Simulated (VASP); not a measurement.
# CsYbF6 (R-3) in VASP: further runs

CsYbF6 is run at these levels: PBE; tasks: single point.

Everything below comes from runs of VASP 6.6.1. Logs are shortened: lines on timing, memory, paths and dates and some standing lists are left out, and cuts for length are marked.

**1. The cell of the first run**

It takes space group R-3 (No. 148, trigonal). The conventional cell has a = 7.996 Å, b = 7.996 Å, c = 8.411 Å, α = 90.00°, β = 90.00°, γ = 120.00°. Cs (site symmetry -3) has 18 F at 3.09 to 4.44 Å and 2 Yb at 4.21 Å within 4.5 Å. Within 2.7 Å of F (site symmetry 1) lie 1 Yb at 2.05 Å. Yb (site symmetry -3) has 6 F at 2.05 Å within 2.7 Å.

**2. Single point, PBE, collinear spin, ferromagnetic start**

Contents of INCAR:

```
PREC = Accurate
ENCUT = 800
EDIFF = 1E-6
ISMEAR = 0
SIGMA = 0.0138
LREAL = False
LASPH = True
NELM = 300
ALGO = All
ISIF = 2
LWAVE = False
LCHARG = False
ISPIN = 2
MAGMOM = 0.02 0.31 0.31 0.31 0.31 0.31 0.31 1.35
LORBIT = 11
LMAXMIX = 6
GGA = PE
NBANDS = 52
GGA_COMPAT = False
ISEARCH = 1
KPAR = 4
```

Contents of KPOINTS:

```
Automatic mesh
0
Gamma
  4 4 4
```

Contents of POSCAR:

```
CsYbF6
1.0
    5.4012093600      0.0000000000      0.0000000000
   -0.5176862400      5.3763424500      0.0000000000
   -0.5176862400     -0.5699234100      5.3460507800
Cs F Yb
1 6 1
Direct
    0.5000000000      0.5000000000      0.5000000000
    0.6789000000      0.8036000000      0.0813000000
    0.0813000000      0.6789000000      0.8036000000
    0.8036000000      0.0813000000      0.6789000000
    0.3211000000      0.1964000000      0.9187000000
    0.9187000000      0.3211000000      0.1964000000
    0.1964000000      0.9187000000      0.3211000000
    0.0000000000      0.0000000000      0.0000000000
```

Potentials or basis: VASP PAW PBE potentials, release 64 (Cs_sv, F, Yb).

Launch:

```console
cat potpaw_PBE.64/Cs_sv/POTCAR potpaw_PBE.64/F/POTCAR potpaw_PBE.64/Yb/POTCAR > POTCAR
mpirun -np 4 vasp_std > vasp.out
```

OUTCAR:

```text
PREC = Accurate
   ENCUT = 800
   EDIFF = 1E-6
   ISMEAR = 0
   LREAL = False
   LASPH = True
   NELM = 300
   ISIF = 2
   ISPIN = 2
   LORBIT = 11
   GGA = PE

 ion  position               nearest neighbor table
   1  0.500  0.500  0.500-
   2  0.679  0.804  0.081-   8 2.05
   3  0.081  0.679  0.804-   8 2.05
   4  0.804  0.081  0.679-   8 2.05
   5  0.321  0.196  0.919-   8 2.05
   6  0.919  0.321  0.196-   8 2.05
   7  0.196  0.919  0.321-   8 2.05
   8  0.000  0.000  0.000-   2 2.05   5 2.05   4 2.05   7 2.05   6 2.05   3 2.05

  LATTYP: Found a trigonal (rhomboedric) cell.
 ALAT       =     5.4012088631
 COS(alpha) =    -0.0958454136

  Lattice vectors:

 A1 = (   5.4012093600,   0.0000000000,   0.0000000000)
 A2 = (  -0.5176862400,   5.3763424500,   0.0000000000)
 A3 = (  -0.5176862400,  -0.5699234100,   5.3460507800)

Analysis of symmetry for initial positions (statically):
=====================================================================
 Subroutine PRICEL returns:
 Original cell was already a primitive cell.

 Routine SETGRP: Setting up the symmetry group for a
 trigonal (rhombohedral) supercell.

 Subroutine GETGRP returns: Found  6 space group operations
 (whereof  6 operations were pure point group operations)
 out of a pool of 12 trial point group operations.

The static configuration has the point symmetry S_6 .

Analysis of symmetry for dynamics (positions and initial velocities):
=====================================================================
 Subroutine PRICEL returns:
 Original cell was already a primitive cell.

 Routine SETGRP: Setting up the symmetry group for a
 trigonal (rhombohedral) supercell.

 Subroutine GETGRP returns: Found  6 space group operations
 (whereof  6 operations were pure point group operations)
 out of a pool of 12 trial point group operations.

The dynamic configuration has the point symmetry S_6 .

Analysis of structural, dynamic, and magnetic symmetry:
=====================================================================
 Subroutine PRICEL returns:
 Original cell was already a primitive cell.

 Routine SETGRP: Setting up the symmetry group for a
 trigonal (rhombohedral) supercell.

 Subroutine GETGRP returns: Found  6 space group operations
 (whereof  6 operations were pure point group operations)
 out of a pool of 12 trial point group operations.

The overall configuration has the point symmetry S_6 .

 Subroutine INISYM returns: Found  6 space group operations
 (whereof  6 operations are pure point group operations),
 and found     1 'primitive' translations

----------------------------------------------------------------------------------------

                                     Primitive cell

  volume of cell :     155.2426

  direct lattice vectors                    reciprocal lattice vectors
     5.401209360  0.000000000  0.000000000     0.185143721  0.017827428  0.019828960
    -0.517686240  5.376342450  0.000000000     0.000000000  0.186000057  0.019828803
    -0.517686240 -0.569923410  5.346050780     0.000000000  0.000000000  0.187053966

  length of vectors
     5.401209360  5.401208863  5.401210112     0.187054009  0.187054010  0.187053966

  position of ions in fractional coordinates (direct lattice)
     0.500000000  0.500000000  0.500000000
     0.678900000  0.803600000  0.081300000
     0.081300000  0.678900000  0.803600000
     0.803600000  0.081300000  0.678900000
     0.321100000  0.196400000  0.918700000
     0.918700000  0.321100000  0.196400000
     0.196400000  0.918700000  0.321100000
     0.000000000  0.000000000  0.000000000

  ion indices of the primitive-cell ions
   primitive index   ion index
                 1           1
                 2           2
                 3           3
                 4           4
                 5           5
                 6           6
                 7           7
                 8           8

----------------------------------------------------------------------------------------

 KPOINTS: Automatic mesh

Automatic generation of k-mesh.
 Grid dimensions read from file:
 generate k-points for:    4    4    4

 Generating k-lattice:

  Cartesian coordinates                     Fractional coordinates (reciprocal lattice)
     0.046285930  0.004456857  0.004957240     0.250000000  0.000000000 -0.000000000
     0.000000000  0.046500014  0.004957201     0.000000000  0.250000000 -0.000000000
     0.000000000  0.000000000  0.046763491     0.000000000  0.000000000  0.250000000

  Length of vectors
     0.046763502  0.046763502  0.046763491

  Shift w.r.t. Gamma in fractional coordinates (k-lattice)
     0.000000000  0.000000000  0.000000000

 Subroutine IBZKPT returns following result:
 ===========================================

 Found     14 irreducible k-points:

 Following reciprocal coordinates:
            Coordinates               Weight
  0.000000  0.000000  0.000000      1.000000
  0.250000  0.000000  0.000000      6.000000
  0.500000  0.000000  0.000000      3.000000
  0.250000  0.250000  0.000000      6.000000
  0.500000  0.250000  0.000000      6.000000
  0.500000  0.000000 -0.250000      6.000000
 -0.250000  0.250000 -0.000000      6.000000
  0.500000  0.500000  0.000000      3.000000
  0.250000  0.250000  0.250000      2.000000
  0.500000  0.250000  0.250000      6.000000
 -0.250000  0.250000  0.250000      6.000000
  0.500000  0.500000  0.250000      6.000000
 -0.250000  0.500000  0.250000      6.000000
  0.500000  0.500000  0.500000      1.000000
   k-points           NKPTS =     14   k-points in BZ     NKDIM =     14   number of bands    NBANDS=     52
   number of dos      NEDOS =    301   number of ions     NIONS =      8
   total plane-waves  NPLWV = 125000
   dimension x,y,z NGX =    50 NGY =   50 NGZ =   50
   dimension x,y,z NGXF=   100 NGYF=  100 NGZF=  100
   ions per type =               1   6   1
   NGX,Y,Z   is equivalent  to a cutoff of  15.39, 15.39, 15.39 a.u.
   NGXF,Y,Z  is equivalent  to a cutoff of  30.78, 30.78, 30.78 a.u.
 SYSTEM =  unknown system
   PREC   = accura    normal or accurate (medium, high low for compatibility)
   ISTART =      0    job   : 0-new  1-cont  2-samecut
   ICHARG =      2    charge: 1-file 2-atom 10-const
   ISPIN  =      2    spin polarized calculation?
   LNONCOLLINEAR =      F non collinear calculations
   LSORBIT =      F    spin-orbit coupling
   LASPH  =      T    aspherical Exc in radial PAW
   ENCUT  =  800.0 eV  58.80 Ry    7.67 a.u.  12.46 12.46 12.46*2*pi/ulx,y,z
   NELM   =    300;   NELMIN=  2; NELMDL= -5     # of ELM steps
   EDIFF  = 0.1E-05   stopping-criterion for ELM
   LREAL  =      F    real-space projection
   EDIFFG = 0.1E-04   stopping-criterion for IOM
   NSW    =      0    number of steps for IOM
   IBRION =     -1    ionic relax: 0-MD 1-quasi-New 2-CG
   NFREE  =      0    steps in history (QN), initial steepest desc. (CG)
   ISIF   =      2    stress and relaxation
   ISYM   =      2    0-nonsym 1-usesym 2-fastsym
   POTIM  = 0.5000    time-step for ionic-motion
   TEBEG  =    0.0;   TEEND  =   0.0 temperature during run
   PSTRESS=    0.0 pullay stress
   NELECT =      75.0000    total number of electrons
   NUPDOWN=      -1.0000    fix difference up-down
   EMIN   =  10.00;   EMAX   =-10.00  energy-range for DOS
   EFERMI =   0.00;   METHOD = LEGACY
   ISMEAR =     0;   SIGMA  =   0.01  broadening in eV -4-tet -1-fermi 0-gaus
   EFERMI_NEDOS =   21; number of points for ismear=-14 and -15
   IALGO  =     58    algorithm
   IMIX   =      4    mixing-type and parameters
     AMIX     =   0.40;   BMIX     =  1.00
     AMIX_MAG =   1.60;   BMIX_MAG =  1.00
  volume/ion in A,a.u.               =      19.41       130.95
  Fermi-wavevector in a.u.,A,eV,Ry     =   1.284571  2.427488 22.451296  1.650124
  Thomas-Fermi vector in A             =   2.416757
   LORBIT       =     11    0 simple, 1 ext, 2 COOP (PROOUT), +10 PAW based schemes
   GGA     = PE    functional components
   LHFCALC =     F    Hartree Fock is set to
   AEXX    =    0.0000 exact exchange contribution
   IVDW    =     0    specifies the selected vdW correction
   LEPSILON=     F    determine dielectric tensor
   LRPA    =     F    only Hartree local field effects (RPA)
 spin polarized calculation
 Gauss-broadening in eV      SIGMA  =   0.01
  energy-cutoff  :      800.00
  volume of cell :      155.24
 maximum number of plane-waves:      7999
 NGX is ok and might be reduce to    50

 number of electron      75.0000017 magnetization       3.0000002

 Free energy of the ion-electron system (eV)
  ---------------------------------------------------
  ext. energy  EPLUGINS =         0.00000000
  ---------------------------------------------------
  free energy    TOTEN  =       -34.78281698 eV

  energy without entropy =      -34.78281698  energy(sigma->0) =      -34.78281698

 E-fermi :  -3.9144     XC(G=0):  -8.3636

 val. band max:       -4.0195244121   @ k =  -0.2500   0.2500  -0.0000
 cond. band min:      -3.7959514323   @ k =   0.5000   0.0000   0.0000
 fundamental gap:      0.2235729798
 Fermi energy:        -3.9143856543

 spin component 1

 k-point     1 :       0.0000    0.0000    0.0000
  band No.  band energies     occupation
      1     -54.3997      1.00000
      2     -27.0591      1.00000
      3     -26.9683      1.00000
      4     -26.9683      1.00000
      5     -24.1535      1.00000
      6     -23.9851      1.00000
[... 41 lines left out ...]
     48       8.0251      0.00000
     49       9.5797      0.00000
[... 674 lines left out ...]
     48       8.1249      0.00000
     49       8.1250      0.00000
 Fermi energy:        -3.9143856543

 spin component 2

 k-point     1 :       0.0000    0.0000    0.0000
  band No.  band energies     occupation
      1     -53.9031      1.00000
      2     -26.7087      1.00000
      3     -26.6218      1.00000
      4     -26.6218      1.00000
      5     -23.6375      1.00000
      6     -23.4566      1.00000
[... 41 lines left out ...]
     48       8.0708      0.00000
     49       9.6764      0.00000
[... 674 lines left out ...]
     48       8.1577      0.00000
     49       8.1579      0.00000
 [bands above 49 left out]

------------------------ aborting loop because EDIFF is reached ----------------------------------------

  FORCE on cell =-STRESS in cart. coord.  units (eV):
  Direction    XX          YY          ZZ          XY          YZ          ZX
  --------------------------------------------------------------------------------------
  -------------------------------------------------------------------------------------
  Total        1.6616381      1.6503718      1.6350996     -0.0585007     -0.0716333     -0.0650686
  in kB       17.1488896     17.0326161     16.8749994     -0.6037552     -0.7392898     -0.6715389
  external PRESSURE =      17.0188351 kB  Pullay stress =       0.0000000 kB

 VOLUME and BASIS-vectors are now :
 -----------------------------------------------------------------------------
  energy-cutoff  :      800.00
  volume of cell :      155.24
      direct lattice vectors                 reciprocal lattice vectors
     5.401209360  0.000000000  0.000000000     0.185143721  0.017827428  0.019828960
    -0.517686240  5.376342450  0.000000000     0.000000000  0.186000057  0.019828803
    -0.517686240 -0.569923410  5.346050780     0.000000000  0.000000000  0.187053966

 POSITION                                       TOTAL-FORCE (eV/Angst)
 -----------------------------------------------------------------------------------
      2.18292      2.40321      2.67303         0.000000      0.000000      0.000000
      3.20878      4.27409      0.43463        -0.234398     -0.168312      0.052233
     -0.32835      3.19201      4.29609         0.091926     -0.226631     -0.161827
      3.94687      0.05018      3.62943        -0.145071      0.078382     -0.242509
      1.15706      0.53233      4.91142         0.234398      0.168312     -0.052233
      4.69419      1.61441      1.04996        -0.091926      0.226631      0.161827
      0.41897      4.75624      1.71662         0.145071     -0.078382      0.242509
      0.00000      0.00000      0.00000         0.000000     -0.000000      0.000000
 -----------------------------------------------------------------------------------
    total drift:                               -0.000000      0.000000      0.000000

  FREE ENERGIE OF THE ION-ELECTRON SYSTEM (eV)
  ---------------------------------------------------
  free  energy   TOTEN  =       -34.7828169777 eV

  energy  without entropy=      -34.7828169777  energy(sigma->0) =      -34.78281698

 total charge

# of ion       s       p       d       f       tot
--------------------------------------------------
    1        1.829   4.713   0.016   0.000   6.558
    2        1.742   4.276   0.000   0.000   6.018
    3        1.742   4.276   0.000   0.000   6.018
    4        1.742   4.276   0.000   0.000   6.018
    5        1.742   4.276   0.000   0.000   6.018
    6        1.742   4.276   0.000   0.000   6.018
    7        1.742   4.276   0.000   0.000   6.018
    8        2.177   6.180   0.770  13.063  22.189
--------------------------------------------------
tot         14.456  36.548   0.785  13.063  64.853

 magnetization (x)

# of ion       s       p       d       f       tot
--------------------------------------------------
    1        0.001   0.022  -0.000   0.000   0.023
    2        0.001   0.271   0.000   0.000   0.272
    3        0.001   0.271   0.000   0.000   0.272
    4        0.001   0.271   0.000   0.000   0.272
    5        0.001   0.271   0.000   0.000   0.272
    6        0.001   0.271   0.000   0.000   0.272
    7        0.001   0.271   0.000   0.000   0.272
    8       -0.008   0.054  -0.040   1.166   1.173
--------------------------------------------------
tot          0.002   1.702  -0.040   1.166   2.830
```

It took 11 min on 4 MPI ranks of Intel Xeon 6975P-C (Granite Rapids), shared host; peak memory 0.98 GiB.

What came out:

| Property | Result |
| --- | --- |
| Free energy | -34.7828 eV |
| Pressure | 1.7 GPa |
| Largest force | 0.293 eV/Å |
| Band gap on the k mesh | 0.22 eV (least direct gap 0.26 eV) |
| Net moment | 3.00 μB per cell |
| Site moments | Cs +0.02; F +0.27; Yb +1.17 μB |
| Valence electrons inside the program's atomic spheres | Cs 6.56; F 6.02; Yb 22.19 |

Forces in eV/Å, atoms in the order of the input:
```
Cs   0.000  0.000  0.000
F   -0.234 -0.168  0.052
F    0.092 -0.227 -0.162
F   -0.145  0.078 -0.243
F    0.234  0.168 -0.052
F   -0.092  0.227  0.162
F    0.145 -0.078  0.243
Yb   0.000  0.000  0.000
```

Levels at points of the mesh, in eV from the valence-band top:
Spin up:
```
           k point  band 37  band 38  band 39  band 40  band 41  band 42
(0.00, 0.00, 0.00)    -0.44    -0.28    -0.28     7.91     9.57     9.68
(0.50, 0.00, 0.00)    -0.45    -0.37    -0.33     9.53     9.54     9.62
(0.50, 0.50, 0.00)    -0.45    -0.40    -0.38     9.40     9.53     9.66
(0.50, 0.50, 0.50)    -0.47    -0.39    -0.39     9.55     9.55     9.63
```
Spin down:
```csv
k point,band 34,band 35,band 36,band 37,band 38,band 39
"(0.00, 0.00, 0.00)",-0.15,-0.14,-0.08,0.39,0.53,0.53
"(0.50, 0.00, 0.00)",-0.12,-0.06,-0.03,0.22,0.39,0.46
"(0.50, 0.50, 0.00)",-0.11,-0.06,-0.04,0.35,0.39,0.43
"(0.50, 0.50, 0.50)",-0.07,-0.06,-0.06,0.31,0.32,0.32
```

Caveat: spin-orbit coupling is left out, which moves the levels of the heavy elements.

**3. Single point, PBE**

Contents of INCAR:

```
SYSTEM = CsYbF6
PREC     = Accurate       ! precision mode
ENCUT    = 800            ! plane-wave cutoff, eV
EDIFF    = 1E-6           ! SCF threshold, eV
ISMEAR   = 0              ! smearing method
SIGMA    = 0.0138         ! smearing width, eV
LREAL    = .FALSE.        ! projectors in reciprocal space
LASPH    = .TRUE.         ! aspherical terms in the spheres
NELM     = 300            ! most SCF steps
ALGO     = All            ! electronic algorithm
ISIF     = 2              ! what is computed and relaxed
LWAVE    = .FALSE.        ! write WAVECAR
LCHARG   = .FALSE.        ! write CHGCAR
GGA      = PE             ! functional
NBANDS   = 48             ! bands
GGA_COMPAT= .FALSE.      
LMAXMIX  = 6              ! l up to which the mixer works
ISEARCH  = 1            
KPAR     = 4
```

Contents of KPOINTS:

```
regular mesh
0
G
  4 4 4
  0 0 0
```

POSCAR is that of step 2.

Potentials or basis: VASP PAW PBE potentials, release 64 (Cs_sv, F, Yb).

Launch:

```console
cat potpaw_PBE.64/Cs_sv/POTCAR potpaw_PBE.64/F/POTCAR potpaw_PBE.64/Yb/POTCAR > POTCAR
mpirun -np 4 vasp_std > vasp.out
```

Wall time 16 min (4 MPI ranks of Intel Xeon Platinum 8259CL at 2.50GHz (Skylake/Cascade Lake), shared host); peak memory 0.63 GiB.

It converged, with:

- Free energy: -34.1758 eV
- Pressure: 2.3 GPa
- Largest force: 0.530 eV/Å
- Band gap on the k mesh: zero (an odd number of electrons rules out a gap without spin polarisation)

Forces on the atoms (eV/Å):
```
Cs   0.000  0.000  0.000
F   -0.431 -0.295  0.091
F    0.163 -0.417 -0.284
F   -0.253  0.139 -0.445
F    0.431  0.295 -0.091
F   -0.163  0.417  0.284
F    0.253 -0.139  0.445
Yb   0.000  0.000  0.000
```

Stress tensor (GPa, compression positive):
```
2.29 0.11 0.13
0.11 2.32 0.14
0.13 0.14 2.35
```

Levels at points of the mesh, in eV from the Fermi level:
```tsv
k point	band 33	band 34	band 35	band 36	band 37	band 38	band 39	band 40	band 41	band 42
(0.00, 0.00, 0.00)	-0.35	-0.29	-0.29	-0.28	0.04	0.14	0.14	7.92	9.67	9.78
(0.50, 0.00, 0.00)	-0.36	-0.34	-0.28	-0.22	-0.15	0.02	0.08	9.55	9.62	9.74
(0.50, 0.50, 0.00)	-0.37	-0.30	-0.27	-0.22	-0.02	0.00	0.04	9.46	9.64	9.77
(0.50, 0.50, 0.50)	-0.30	-0.30	-0.30	-0.22	-0.09	-0.09	-0.05	9.66	9.66	9.75
```

Caveat: spin-orbit coupling is left out, which moves the levels of the heavy elements; an odd number of electrons without spin polarisation forces a metal; a magnetic or distorted state may lie lower.
